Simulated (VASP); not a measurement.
# Au (Fm-3m) in VASP: relaxation of cell and atoms with PBEsol

Aim: the relaxation of cell and atoms of Au with PBEsol.

Everything below comes from runs of VASP 6.6.1. Logs are shortened: lines on timing, memory, paths and dates and some standing lists are left out, and cuts for length are marked.

**1. The cell of the first run**

It takes space group Fm-3m (No. 225, cubic). The conventional cell has a = 4.078 Å, b = 4.078 Å, c = 4.078 Å, α = 90.00°, β = 90.00°, γ = 90.00°. Within 3.8 Å of Au (site symmetry m-3m) lie 12 Au at 2.88 Å.

**2. Relaxation of cell and atoms, PBEsol**

File INCAR:

```
PREC = Accurate
ENCUT = 500
EDIFF = 1E-7
ISMEAR = -1
SIGMA = 0.1
LREAL = False
LASPH = True
NELM = 120
ALGO = Normal
ISIF = 3
LWAVE = False
LCHARG = False
GGA = PS
IBRION = 2
NSW = 80
EDIFFG = -0.01
GGA_COMPAT = False
NELMIN = 4
```

File KPOINTS:

```
regular mesh
0
Gamma
  13 13 13
```

File POSCAR:

```
Au
1.0
    0.0000000000      2.0391200000      2.0391200000
    2.0391200000      0.0000000000      2.0391200000
    2.0391200000      2.0391200000      0.0000000000
Au
1
Direct
    0.0000000000      0.0000000000      0.0000000000
```

Potentials or basis: VASP PAW PBE potentials, release 64 (Au).

Started as:

```sh
$ cat potpaw_PBE.64/Au/POTCAR > POTCAR
$ mpirun -np 1 vasp_std > vasp.out
```

OUTCAR:

```text
PREC = Accurate
   ENCUT = 500
   EDIFF = 1E-7
   ISMEAR = -1
   LREAL = False
   LASPH = True
   NELM = 120
   ISIF = 3
   GGA = PS
   IBRION = 2
   NSW = 80
   EDIFFG = -0.01
   NELMIN = 4

 ion  position               nearest neighbor table
   1  0.000  0.000  0.000-

  LATTYP: Found a face centered cubic cell.
 ALAT       =     4.0782400000

  Lattice vectors:

 A1 = (   0.0000000000,   2.0391200000,   2.0391200000)
 A2 = (   2.0391200000,   0.0000000000,   2.0391200000)
 A3 = (   2.0391200000,   2.0391200000,   0.0000000000)

Analysis of symmetry for initial positions (statically):
=====================================================================
 Subroutine PRICEL returns:
 Original cell was already a primitive cell.

 Routine SETGRP: Setting up the symmetry group for a
 face centered cubic supercell.

 Subroutine GETGRP returns: Found 48 space group operations
 (whereof 48 operations were pure point group operations)
 out of a pool of 48 trial point group operations.

The static configuration has the point symmetry O_h .

Analysis of symmetry for dynamics (positions and initial velocities):
=====================================================================
 Subroutine PRICEL returns:
 Original cell was already a primitive cell.

 Routine SETGRP: Setting up the symmetry group for a
 face centered cubic supercell.

 Subroutine GETGRP returns: Found 48 space group operations
 (whereof 48 operations were pure point group operations)
 out of a pool of 48 trial point group operations.

The dynamic configuration has the point symmetry O_h .

 Subroutine INISYM returns: Found 48 space group operations
 (whereof 48 operations are pure point group operations),
 and found     1 'primitive' translations

----------------------------------------------------------------------------------------

                                     Primitive cell

  volume of cell :      16.9574

  direct lattice vectors                    reciprocal lattice vectors
     0.000000000  2.039120000  2.039120000    -0.245203813  0.245203813  0.245203813
     2.039120000  0.000000000  2.039120000     0.245203813 -0.245203813  0.245203813
     2.039120000  2.039120000  0.000000000     0.245203813  0.245203813 -0.245203813

  length of vectors
     2.883751159  2.883751159  2.883751159     0.424705463  0.424705463  0.424705463

[... 87 lines left out ...]
   TEBEG  =    0.0;   TEEND  =   0.0 temperature during run
   PSTRESS=    0.0 pullay stress
   NELECT =      11.0000    total number of electrons
   NUPDOWN=      -1.0000    fix difference up-down
   EMIN   =  10.00;   EMAX   =-10.00  energy-range for DOS
   EFERMI =   0.00;   METHOD = LEGACY
   ISMEAR =    -1;   SIGMA  =   0.10  broadening in eV -4-tet -1-fermi 0-gaus
   EFERMI_NEDOS =   21; number of points for ismear=-14 and -15
   IALGO  =     38    algorithm
   IMIX   =      4    mixing-type and parameters
     AMIX     =   0.40;   BMIX     =  1.00
     AMIX_MAG =   1.60;   BMIX_MAG =  1.00
  volume/ion in A,a.u.               =      16.96       114.43
  Fermi-wavevector in a.u.,A,eV,Ry     =   1.417162  2.678049 27.325249  2.008349
  Thomas-Fermi vector in A             =   2.538421
   LORBIT       =      0    0 simple, 1 ext, 2 COOP (PROOUT), +10 PAW based schemes
   GGA     = PS    functional components
   LHFCALC =     F    Hartree Fock is set to
   AEXX    =    0.0000 exact exchange contribution
   IVDW    =     0    specifies the selected vdW correction
   LEPSILON=     F    determine dielectric tensor
   LRPA    =     F    only Hartree local field effects (RPA)
 conjugate gradient relaxation of ions
 non-spin polarized calculation
  energy-cutoff  :      500.00
  volume of cell :       16.96
 maximum number of plane-waves:       444
 NGX is ok and might be reduce to    24

--------------------------------------- Ionic step        1  -------------------------------------------

 number of electron      10.9999999 magnetization

 Free energy of the ion-electron system (eV)
  ---------------------------------------------------
  ext. energy  EPLUGINS =         0.00000000
  ---------------------------------------------------
  free energy    TOTEN  =        -3.93102352 eV

  energy without entropy =       -3.92288449  energy(sigma->0) =       -3.92695400

------------------------ aborting loop because EDIFF is reached ----------------------------------------

  FORCE on cell =-STRESS in cart. coord.  units (eV):
  Direction    XX          YY          ZZ          XY          YZ          ZX
  --------------------------------------------------------------------------------------
  -------------------------------------------------------------------------------------
  Total        0.0103340      0.0103340      0.0103340     -0.0000000      0.0000000     -0.0000000
  in kB        0.9763880      0.9763880      0.9763880     -0.0000000      0.0000000     -0.0000000
  external PRESSURE =       0.9763880 kB  Pullay stress =       0.0000000 kB
[... 57 lines left out ...]
--------------------------------------- Ionic step        3  -------------------------------------------

 number of electron      11.0000000 magnetization

 Free energy of the ion-electron system (eV)
  ---------------------------------------------------
  ext. energy  EPLUGINS =         0.00000000
  ---------------------------------------------------
  free energy    TOTEN  =        -3.93102607 eV

  energy without entropy =       -3.92287386  energy(sigma->0) =       -3.92694996

 E-fermi :   9.4197     XC(G=0): -12.9122

 val. band max:        9.4037821144   @ k =   0.4615   0.3077   0.0000
 cond. band min:       9.6475494116   @ k =  -0.3077   0.2308   0.0000
 fundamental gap:      0.2437672972
 Fermi energy:         9.4197097048

 k-point     1 :       0.0000    0.0000    0.0000
  band No.  band energies     occupation
      1      -0.6160      2.00000
      2       4.6452      2.00000
      3       4.6452      2.00000
      4       4.6452      2.00000
      5       6.1863      2.00000
      6       6.1863      2.00000
      7      23.8471      0.00000
      8      27.8664      0.00000
      9      27.8664      0.00000
[... 265 lines left out ...]
 k-point    24 :       0.4615    0.1538    0.0000
  band No.  band energies     occupation
      1       2.5049      2.00000
      2       4.3242      2.00000
      3       5.1165      2.00000
      4       5.1623      2.00000
      5       7.4355      2.00000
      6       9.0199      1.96397
      7      14.5784      0.00000
      8      23.5418      0.00000
      9      24.6807      0.00000

 [... further k-points ...]
[... 5 lines left out ...]
  --------------------------------------------------------------------------------------
  -------------------------------------------------------------------------------------
  Total        0.0005027      0.0005027      0.0005027      0.0000000      0.0000000      0.0000000
  in kB        0.0474728      0.0474728      0.0474728      0.0000000      0.0000000      0.0000000
  external PRESSURE =       0.0474728 kB  Pullay stress =       0.0000000 kB
[... 16 lines left out ...]
  FREE ENERGIE OF THE ION-ELECTRON SYSTEM (eV)
  ---------------------------------------------------
  free  energy   TOTEN  =        -3.9310260686 eV

  energy  without entropy=       -3.9228738611  energy(sigma->0) =       -3.92694996

 reached required accuracy - stopping structural energy minimisation
```

OSZICAR:

```text
N       E                     dE             d eps       ncg     rms          rms(c)
DAV:   1     0.389053856620E+02    0.38905E+02   -0.58068E+03  1696   0.106E+03
DAV:   2    -0.395828899549E+01   -0.42864E+02   -0.40071E+02  1583   0.193E+02
[... 16 lines left out ...]
   2 F= -.39310174E+01 E0= -.39269287E+01  d E =0.611376E-05
       N       E                     dE             d eps       ncg     rms          rms(c)
DAV:   1    -0.393114454096E+01   -0.12713E-03   -0.24791E-03  1541   0.560E-01    0.649E-02
DAV:   2    -0.393103020688E+01    0.11433E-03   -0.38360E-04  1524   0.191E-01    0.269E-02
DAV:   3    -0.393102547735E+01    0.47295E-05   -0.23428E-05  1562   0.448E-02    0.193E-02
DAV:   4    -0.393102606534E+01   -0.58799E-06   -0.86369E-07  1607   0.803E-03    0.411E-04
DAV:   5    -0.393102606858E+01   -0.32403E-08   -0.15009E-08   775   0.126E-03
   3 F= -.39310261E+01 E0= -.39269500E+01  d E =-.254940E-05
```

Run time: 16 s. Hardware: 1 thread of Intel Xeon 8481C, shared host; peak memory 0.15 GiB.

Results:

| Quantity | Value |
| --- | --- |
| Free energy | -3.9310 eV |
| Relaxed volume | 16.97 Å³/atom |
| Relaxed cell | a = 2.884 Å, b = 2.884 Å, c = 2.884 Å, α = 60.00°, β = 60.00°, γ = 60.00° |
| Space group after relaxing (to 0.1 Å) | Fm-3m (No. 225) |
| Energy gained by relaxing | 0.0 meV/atom |
| Ionic steps | 3 |
| Pressure after relaxing | 0.0 GPa |
| Band gap on the k mesh | zero (an odd number of electrons rules out a gap without spin polarisation) |

Final structure:
```yaml
crystal:
  lattice:
    - [0.00000, 2.03947, 2.03947]
    - [2.03947, 0.00000, 2.03947]
    - [2.03947, 2.03947, 0.00000]
  atoms:
    - { symbol: Au, position: [0.00000, 0.00000, 0.00000] }
```

Caveat: the PAW data sets were made with another functional, which shifts forces and pressure a little; spin-orbit coupling is left out, which moves the levels of the heavy elements.

The gap in the log of VASP goes by the Fermi energy; the results here count the filled bands.